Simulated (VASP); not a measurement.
# Al15CN16 (a cell with a defect) in VASP: further runs, part 2 of 2

VASP 6.6.1.

### Step 3. Single point, PBE

INCAR reads:

```
SYSTEM = Al15CN16
ALGO     = Normal         ! electronic algorithm
EDIFF    = 1E-6           ! SCF threshold, eV
ENCUT    = 520            ! plane-wave cutoff, eV
GGA      = PE             ! functional
GGA_COMPAT= .FALSE.      
ISIF     = 2              ! what is computed and relaxed
ISMEAR   = 0              ! smearing method
LASPH    = .TRUE.         ! aspherical terms in the spheres
LCHARG   = .FALSE.        ! write CHGCAR
LREAL    = Auto         
LWAVE    = .FALSE.        ! write WAVECAR
NBANDS   = 86             ! bands
NELECT   = 130.0        
NELM     = 120            ! most SCF steps
PREC     = Accurate       ! precision mode
SIGMA    = 0.01           ! smearing width, eV
```

KPOINTS reads:

```
Automatic mesh
0
Gamma
  1 1 1
  0.25 0.25 0.25
```

POSCAR reads:

```
Al15CN16
1.0
    6.2595139128      0.0000000578      0.0000000000
   -3.1297570064      5.4208980350      0.0000000000
    0.0000000000      0.0000000000     10.0348065929
Al C N
15 1 16
Direct
    0.3443453673      0.1568368848      0.2492502224
    0.3176655253      0.1821750087      0.7375268540
    0.1628090089      0.3380233111      1.0040095518
    0.3274482041      0.6627560283      0.2639958780
    0.1663651849      0.8248097038      0.4992216665
    0.3230538285      0.6780606907      0.7464312143
    0.1612160645      0.8379999567      0.9964426592
    0.8388917830      0.1739585151      0.2638135645
    0.6759450758      0.3343184945      0.4990891253
    0.8216319988      0.1769445100      0.7466287811
    0.6626208387      0.3393664436      0.9965418948
    0.8328754230      0.6681078729      0.2483100136
    0.6629751131      0.8366255311      0.5003392913
    0.8237694484      0.6765499509      0.7488495987
    0.6601497081      0.8402992687      1.0032841456
    0.1648557597      0.3327133814      0.5176811947
    0.4179358453      0.0826540215      0.4110921882
    0.1731278464      0.3290648690      0.1942352646
    0.3254912530      0.1751714133      0.9339371292
    0.1487875785      0.3505461996      0.6784468889
    0.2976265017      0.6051085974      0.4593202856
    0.1617804542      0.8228114940      0.1832920486
    0.3270856515      0.6715230512      0.9374576229
    0.1572247826      0.8444383892      0.6888658249
    0.8949894467      0.2035825922      0.4593304460
    0.6783120422      0.3390410700      0.1833461798
    0.8293021016      0.1734338280      0.9375342268
    0.6554664058      0.3430172163      0.6886953464
    0.8313256434      0.6690348865      0.4383737204
    0.6650983374      0.8367060945      0.1958899356
    0.8248175958      0.6753857183      0.9381566939
    0.6584708924      0.8417792664      0.6902581493
```

Potentials or basis: VASP PAW PBE potentials, release 64 (Al, C, N).

Run with:

```
$ cat potpaw_PBE.64/Al/POTCAR potpaw_PBE.64/C/POTCAR potpaw_PBE.64/N/POTCAR > POTCAR
$ mpirun -np 1 vasp_std > vasp.out
```

OUTCAR:

```text
SYSTEM = Al15CN16
   EDIFF = 1E-6
   ENCUT = 520
   GGA = PE
   ISIF = 2
   ISMEAR = 0
   LASPH = .TRUE.
   LREAL = Auto
   NELECT = 130.0
   NELM = 120
   PREC = Accurate

 ion  position               nearest neighbor table
   1  0.344  0.157  0.249-  17 1.81  26 1.93  22 1.93  18 1.94   4 3.04   8 3.05  11 3.07   7 3.07
                             9 3.09   5 3.09  12 3.13  12 3.13   3 3.15   8 3.22   4 3.22
   2  0.318  0.182  0.738-  24 1.90  28 1.90  20 1.92  19 1.97   5 3.08   9 3.09   6 3.09  10 3.09
                            14 3.13  14 3.13   3 3.16  10 3.17   6 3.17   7 3.20  11 3.20
   3  0.163  0.338  0.004-  19 1.90  18 1.91  27 1.93  23 1.93  11 3.13   7 3.13  15 3.13  15 3.13
[... 765 lines left out ...]
  external PRESSURE =       6.1086892 kB  Pullay stress =       0.0000000 kB

 VOLUME and BASIS-vectors are now :
 -----------------------------------------------------------------------------
  energy-cutoff  :      520.00
  volume of cell :      340.50
      direct lattice vectors                 reciprocal lattice vectors
     6.259513913  0.000000058  0.000000000     0.159756813  0.092235641  0.000000000
    -3.129757006  5.420898035  0.000000000    -0.000000002  0.184471279  0.000000000
     0.000000000  0.000000000 10.034806593     0.000000000  0.000000000  0.099653141

 POSITION                                       TOTAL-FORCE (eV/Angst)
 -----------------------------------------------------------------------------------
      1.66457      0.85020      2.50118         0.082107     -0.055882     -0.074623
      1.41827      0.98755      7.40094         0.123933     -0.058606      0.026642
     -0.03883      1.83239      0.04024        -0.108078      0.066521      0.025899
     -0.02460      3.59273      2.64915         0.124595     -0.020850      0.059508
     -1.54009      4.47121      5.00959        -0.044119     -0.030675      0.001298
     -0.10001      3.67570      7.49029         0.118458     -0.058404     -0.015015
[... 24 lines left out ...]
      3.04916      3.66120      9.41422         0.169850     -0.080332     -0.027574
      1.48714      4.56320      6.92661        -0.168681      0.088224     -0.018978
 -----------------------------------------------------------------------------------
    total drift:                               -0.012924      0.008511     -0.005389

  FREE ENERGIE OF THE ION-ELECTRON SYSTEM (eV)
  ---------------------------------------------------
  free  energy   TOTEN  =      -229.8459172436 eV

  energy  without entropy=     -229.8459172436  energy(sigma->0) =     -229.84591724
```

stdout:

```text
POSCAR found type information on POSCAR AlC N
 POSCAR found :  3 types and      32 ions
 scaLAPACK will be used
 LDA part: xc-table for (Slater+PW92), standard interpolation
 POSCAR, INCAR and KPOINTS ok, starting setup
 FFT: planning ... GRIDC
 FFT: planning ... GRID_SOFT
 FFT: planning ... GRID
 WAVECAR not read
 entering main loop
 the old and the new charge density differ
 old charge density:   129.00000 new  130.00000
    0.332E+01
```

Wall time 5.7 min (1 thread of Intel Xeon 8481C, shared host); peak memory 0.48 GiB.

What came out:

```
Free energy   : -229.8459 eV
Largest force : 0.478 eV/Å
```

Forces on the atoms (eV/Å):
```
Al   0.082 -0.056 -0.075
Al   0.124 -0.059  0.027
Al  -0.108  0.067  0.026
Al   0.125 -0.021  0.060
Al  -0.044 -0.031  0.001
Al   0.118 -0.058 -0.015
Al  -0.116  0.048 -0.019
Al   0.087 -0.095  0.069
Al  -0.015  0.040  0.021
Al   0.107 -0.066 -0.022
Al  -0.088  0.061 -0.029
Al   0.090 -0.052  0.004
Al  -0.163  0.114 -0.119
Al   0.093 -0.068 -0.013
Al  -0.104  0.068  0.043
C   -0.321  0.273 -0.226
N    0.386 -0.229  0.132
N   -0.110  0.025 -0.069
N    0.169 -0.102 -0.006
N   -0.040  0.030 -0.061
N    0.008 -0.119  0.079
N   -0.092  0.112  0.123
N    0.145 -0.114 -0.039
N   -0.154  0.083  0.020
N    0.127 -0.015  0.076
N   -0.148  0.045  0.122
N    0.140 -0.065 -0.033
N   -0.142  0.089  0.038
N    0.011  0.018  0.089
N   -0.169  0.069 -0.158
N    0.170 -0.080 -0.028
N   -0.169  0.088 -0.019
```

Caveat: the k points lie up to 0.58 Å⁻¹ apart; the cell carries a net charge on a neutralising background, which shifts energy and pressure; the cell is charged against a uniform background, so pressure and absolute levels hang on convention.
